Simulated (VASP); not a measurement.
# Y (P6_3/mmc) in VASP: further runs

The runs below take Y through relaxation of cell and atoms, single point, with LDA.

Program: VASP 6.6.1. These are calculated values, not measurements. Logs are shortened: lines on timing, memory, paths and dates and some standing lists are left out, and cuts for length are marked.

## 1. The cell of the first run

The structure is hexagonal, space group P6_3/mmc (No. 194). Conventional cell: a = 3.600 Å, b = 3.600 Å, c = 5.879 Å, α = 90.00°, β = 90.00°, γ = 120.00°. Within 4.7 Å of Y (site symmetry -6m2) lie 12 Y at 3.60 Å.

## 2. Relaxation of cell and atoms, LDA, target pressure 20 GPa, at which the enthalpy is minimised

INCAR

```
ALGO     = Normal         # electronic algorithm
EDIFF    = 1E-7           # SCF threshold, eV
EDIFFG   = -0.02          # ionic threshold
ENCUT    = 500            # plane-wave cutoff, eV
GGA      = CA             # functional
GGA_COMPAT= F            
IBRION   = 2              # ionic algorithm
ISIF     = 3              # what is computed and relaxed
ISMEAR   = 1              # smearing method
LASPH    = T              # aspherical terms in the spheres
LCHARG   = F              # write CHGCAR
LREAL    = F              # projectors in reciprocal space
LWAVE    = F              # write WAVECAR
NELM     = 120            # most SCF steps
NELMIN   = 4            
NSW      = 80             # ionic steps
PREC     = Accurate       # precision mode
PSTRESS  = 200.0        
SIGMA    = 0.05           # smearing width, eV
```

KPOINTS

```
k-points
0
Gamma
  7 7 4
```

POSCAR

```
Y
1.0
    3.6000000000      0.0000000000      0.0000000000
   -1.8000000000      3.1176914536      0.0000000000
    0.0000000000      0.0000000000      5.8788000000
Y
2
Direct
    0.3333333333      0.6666666667      0.2500000000
    0.6666666667      0.3333333333      0.7500000000
```

Potentials or basis: VASP PAW LDA potentials, release 64 (Y_sv).

On the command line:

```sh
> cat potpaw_LDA.64/Y_sv/POTCAR > POTCAR
> mpirun -np 1 vasp_std > vasp.out
```

OUTCAR:

```text
EDIFF = 1E-7
   EDIFFG = -0.02
   ENCUT = 500
   GGA = CA
   IBRION = 2
   ISIF = 3
   ISMEAR = 1
   LASPH = T
   LREAL = F
   NELM = 120
   NELMIN = 4
   NSW = 80
   PREC = Accurate
   PSTRESS = 200.0

 ion  position               nearest neighbor table
   1  0.333  0.667  0.250-   2 3.60   2 3.60   2 3.60   2 3.60   2 3.60   2 3.60
   2  0.667  0.333  0.750-   1 3.60   1 3.60   1 3.60   1 3.60   1 3.60   1 3.60

  LATTYP: Found a hexagonal cell.
 ALAT       =     3.6000000000
 C/A-ratio  =     1.6330000000

  Lattice vectors:

 A1 = (   3.6000000000,   0.0000000000,   0.0000000000)
 A2 = (  -1.8000000000,   3.1176914536,   0.0000000000)
 A3 = (   0.0000000000,   0.0000000000,   5.8788000000)

Analysis of symmetry for initial positions (statically):
=====================================================================
 Subroutine PRICEL returns:
 Original cell was already a primitive cell.

 Routine SETGRP: Setting up the symmetry group for a
 hexagonal supercell.

 Subroutine GETGRP returns: Found 24 space group operations
 (whereof 12 operations were pure point group operations)
 out of a pool of 24 trial point group operations.

The static configuration has the point symmetry D_3d.
 The point group associated with its full space group is D_6h.

Analysis of symmetry for dynamics (positions and initial velocities):
=====================================================================
 Subroutine PRICEL returns:
 Original cell was already a primitive cell.

 Routine SETGRP: Setting up the symmetry group for a
 hexagonal supercell.

 Subroutine GETGRP returns: Found 24 space group operations
 (whereof 12 operations were pure point group operations)
 out of a pool of 24 trial point group operations.

The dynamic configuration has the point symmetry D_3d.
 The point group associated with its full space group is D_6h.

 Subroutine INISYM returns: Found 24 space group operations
 (whereof 12 operations are pure point group operations),
 and found     1 'primitive' translations

----------------------------------------------------------------------------------------

                                     Primitive cell

  volume of cell :      65.9818

  direct lattice vectors                    reciprocal lattice vectors
     3.600000000  0.000000000  0.000000000     0.277777778  0.160375075  0.000000000
    -1.800000000  3.117691454  0.000000000     0.000000000  0.320750150  0.000000000
     0.000000000  0.000000000  5.878800000     0.000000000  0.000000000  0.170102742

  length of vectors
     3.600000000  3.600000000  5.878800000     0.320750150  0.320750150  0.170102742

  position of ions in fractional coordinates (direct lattice)
     0.333333333  0.666666667  0.250000000
     0.666666667  0.333333333  0.750000000

  ion indices of the primitive-cell ions
   primitive index   ion index
                 1           1
                 2           2

----------------------------------------------------------------------------------------

 KPOINTS: k-points

Automatic generation of k-mesh.
 Grid dimensions read from file:
 generate k-points for:    7    7    4

 Generating k-lattice:

  Cartesian coordinates                     Fractional coordinates (reciprocal lattice)
     0.039682540  0.022910725  0.000000000     0.142857143  0.000000000  0.000000000
     0.000000000  0.045821450  0.000000000     0.000000000  0.142857143  0.000000000
     0.000000000  0.000000000  0.042525686     0.000000000  0.000000000  0.250000000

  Length of vectors
     0.045821450  0.045821450  0.042525686

  Shift w.r.t. Gamma in fractional coordinates (k-lattice)
     0.000000000  0.000000000  0.000000000

 Subroutine IBZKPT returns following result:
 ===========================================

 Found     24 irreducible k-points:

 Following reciprocal coordinates:
            Coordinates               Weight
  0.000000  0.000000  0.000000      1.000000
  0.142857 -0.000000  0.000000      6.000000
  0.285714 -0.000000  0.000000      6.000000
  0.428571 -0.000000  0.000000      6.000000
  0.142857  0.142857  0.000000      6.000000
  0.285714  0.142857  0.000000     12.000000
[... 16 lines left out ...]
  0.428571  0.142857  0.500000      6.000000
  0.285714  0.285714  0.500000      6.000000
   k-points           NKPTS =     24   k-points in BZ     NKDIM =     24   number of bands    NBANDS=     15
   number of dos      NEDOS =    301   number of ions     NIONS =      2
   total plane-waves  NPLWV =  37632
   dimension x,y,z NGX =    28 NGY =   28 NGZ =   48
   dimension x,y,z NGXF=    56 NGYF=   56 NGZF=   96
   ions per type =               2
   NGX,Y,Z   is equivalent  to a cutoff of  12.93, 12.93, 13.57 a.u.
   NGXF,Y,Z  is equivalent  to a cutoff of  25.86, 25.86, 27.15 a.u.
 SYSTEM =  unknown system
   PREC   = accura    normal or accurate (medium, high low for compatibility)
   ISTART =      0    job   : 0-new  1-cont  2-samecut
   ICHARG =      2    charge: 1-file 2-atom 10-const
   ISPIN  =      1    spin polarized calculation?
   LNONCOLLINEAR =      F non collinear calculations
   LSORBIT =      F    spin-orbit coupling
   LASPH  =      T    aspherical Exc in radial PAW
   ENCUT  =  500.0 eV  36.75 Ry    6.06 a.u.   6.56  6.56 10.72*2*pi/ulx,y,z
   NELM   =    120;   NELMIN=  4; NELMDL= -5     # of ELM steps
   EDIFF  = 0.1E-06   stopping-criterion for ELM
   LREAL  =      F    real-space projection
   EDIFFG = -.2E-01   stopping-criterion for IOM
   NSW    =     80    number of steps for IOM
   IBRION =      2    ionic relax: 0-MD 1-quasi-New 2-CG
   NFREE  =      1    steps in history (QN), initial steepest desc. (CG)
   ISIF   =      3    stress and relaxation
   ISYM   =      2    0-nonsym 1-usesym 2-fastsym
   POTIM  = 0.5000    time-step for ionic-motion
   TEBEG  =    0.0;   TEEND  =   0.0 temperature during run
   PSTRESS=  200.0 pullay stress
   NELECT =      22.0000    total number of electrons
   NUPDOWN=      -1.0000    fix difference up-down
   EMIN   =  10.00;   EMAX   =-10.00  energy-range for DOS
   EFERMI =   0.00;   METHOD = LEGACY
   ISMEAR =     1;   SIGMA  =   0.05  broadening in eV -4-tet -1-fermi 0-gaus
   EFERMI_NEDOS =   21; number of points for ismear=-14 and -15
   IALGO  =     38    algorithm
   IMIX   =      4    mixing-type and parameters
     AMIX     =   0.40;   BMIX     =  1.00
     AMIX_MAG =   1.60;   BMIX_MAG =  1.00
  volume/ion in A,a.u.               =      32.99       222.63
  Fermi-wavevector in a.u.,A,eV,Ry     =   1.135205  2.145226 17.533696  1.288690
  Thomas-Fermi vector in A             =   2.271910
   LORBIT       =      0    0 simple, 1 ext, 2 COOP (PROOUT), +10 PAW based schemes
   GGA     = CA    functional components
   LHFCALC =     F    Hartree Fock is set to
   AEXX    =    0.0000 exact exchange contribution
   IVDW    =     0    specifies the selected vdW correction
   LEPSILON=     F    determine dielectric tensor
   LRPA    =     F    only Hartree local field effects (RPA)
 conjugate gradient relaxation of ions
 non-spin polarized calculation
 Methfessel and Paxton  Order N= 1 SIGMA  =   0.05
  energy-cutoff  :      500.00
  volume of cell :       65.98
 maximum number of plane-waves:      1713
 NGX is ok and might be reduce to    28

--------------------------------------- Ionic step        1  -------------------------------------------

 number of electron      22.0000000 magnetization

 Free energy of the ion-electron system (eV)
  ---------------------------------------------------
  ext. energy  EPLUGINS =         0.00000000
  ---------------------------------------------------
  free energy    TOTEN  =       -13.79598009 eV

  energy without entropy =      -13.79607752  energy(sigma->0) =      -13.79601257

 E-fermi :   2.8322     XC(G=0):  -9.6252

 val. band max:        2.8146117402   @ k =   0.4286  -0.0000   0.5000
 cond. band min:       2.8594017010   @ k =   0.2857   0.2857   0.5000
 fundamental gap:      0.0447899608
 Fermi energy:         2.8321797323

 k-point     1 :       0.0000    0.0000    0.0000
  band No.  band energies     occupation
      1     -39.6580      2.00000
      2     -39.5950      2.00000
      3     -20.0263      2.00000
      4     -19.5584      2.00000
      5     -19.5584      2.00000
      6     -19.4857      2.00000
      7     -19.4857      2.00000
      8     -19.4756      2.00000
      9      -1.8640      2.00000
     10       0.8574      2.00000
     11       3.5228     -0.00000
     12       4.5147      0.00000
     13       4.5486      0.00000
     14       4.5486      0.00000
     15       5.0684      0.00000
[... 707 lines left out ...]
  FREE ENERGIE OF THE ION-ELECTRON SYSTEM (eV)
  ---------------------------------------------------
  free  energy   TOTEN  =       -13.1436457609 eV

  energy  without entropy=      -13.1422498483  energy(sigma->0) =      -13.14318046

  enthalpy is  TOTEN    =        -7.5228605072 eV   P V=        5.6207852537

--------------------------------------- Ionic step        9  -------------------------------------------

 number of electron      21.9999999 magnetization

 Free energy of the ion-electron system (eV)
  ---------------------------------------------------
  ext. energy  EPLUGINS =         0.00000000
  ---------------------------------------------------
  free energy    TOTEN  =       -13.11827596 eV

  energy without entropy =      -13.11678499  energy(sigma->0) =      -13.11777897

 E-fermi :   4.9542     XC(G=0): -11.2449

 val. band max:        4.9416967886   @ k =   0.2857  -0.0000   0.5000
 cond. band min:       4.9674800065   @ k =   0.2857   0.2857   0.5000
 fundamental gap:      0.0257832179
 Fermi energy:         4.9542020420

 k-point     1 :       0.0000    0.0000    0.0000
  band No.  band energies     occupation
      1     -36.8532      2.00000
      2     -36.5494      2.00000
      3     -17.8779      2.00000
      4     -16.3066      2.00000
      5     -16.3066      2.00000
      6     -16.0883      2.00000
      7     -16.0883      2.00000
      8     -16.0791      2.00000
      9      -0.0466      2.00000
     10       2.4346      2.00000
     11       6.9349      0.00000
     12       7.0000      0.00000
     13       7.0000      0.00000
     14       7.3747      0.00000
     15       7.8411      0.00000
[... 434 lines left out ...]
 POSITION                                       TOTAL-FORCE (eV/Angst)
 -----------------------------------------------------------------------------------
     -0.00000      1.82557      1.29414        -0.000000      0.000000      0.000000
      1.58099      0.91278      3.88242         0.000000     -0.000000      0.000000
 -----------------------------------------------------------------------------------
    total drift:                               -0.000000      0.000000     -0.000000

  FREE ENERGIE OF THE ION-ELECTRON SYSTEM (eV)
  ---------------------------------------------------
  free  energy   TOTEN  =       -13.1182759636 eV

  energy  without entropy=      -13.1167849875  energy(sigma->0) =      -13.11777897

  enthalpy is  TOTEN    =        -7.5231694186 eV   P V=        5.5951065450

 reached required accuracy - stopping structural energy minimisation
```

It took 2.8 min on 1 thread of Intel Xeon 8481C, shared host; peak memory 0.2 GiB.

Results:

- Free energy: -13.1183 eV
- Relaxed volume: 22.41 Å³/atom
- Relaxed cell: a = 3.162 Å, b = 3.162 Å, c = 5.177 Å, α = 90.00°, β = 90.00°, γ = 120.00°
- Space group after relaxing (to 0.1 Å): P6_3/mmc (No. 194)
- Energy change on relaxing (the run minimises the enthalpy): +338.9 meV/atom
- Ionic steps: 9
- Pressure after relaxing: 20.0 GPa
- Band gap on the k mesh: zero (bands 11 and 12 overlap by 2.33 eV)

Step by step:
```
step  energy change (eV)  largest force (eV/Å)  pressure (GPa)  volume (Å³)
   1              0.0000                0.0000           -3.90        65.98
   2              5.3989                0.0000           91.40        29.24
   3              0.4772                0.0000           16.28        46.61
   4              0.6453                0.0000           19.46        45.11
   5              0.6907                0.0000           20.29        44.74
   6              0.6950                0.0000           20.36        44.69
   7              0.6998                0.0000           20.41        44.65
   8              0.6523                0.0000           19.54        45.03
   9              0.6777                0.0000           20.00        44.82
```

Final structure:
```
Y
1.0
     3.16198    0.00000    0.00000
    -1.58099    2.73835    0.00000
     0.00000    0.00000    5.17656
Y
2
Direct
  0.33333 0.66667 0.25000
  0.66667 0.33333 0.75000
```

Levels at points of the mesh, in eV from the Fermi level:
| k point | band 9 | band 10 | band 11 | band 12 | band 13 | band 14 |
| --- | --- | --- | --- | --- | --- | --- |
| (0.00, 0.00, 0.00) | -5.00 | -2.52 | 1.98 | 2.05 | 2.05 | 2.42 |
| (0.00, 0.00, 0.50) | -3.15 | -3.15 | 0.97 | 0.97 | 2.01 | 2.01 |

Caveat: the cell is relaxed towards a set pressure, so the run minimises the enthalpy, not the energy; the volume moved by over 15 % at a fixed basis, so the end points are rough.

(Continued in part 2 of 2.)

The gap in the log of VASP goes by the Fermi energy; the results here count the filled bands.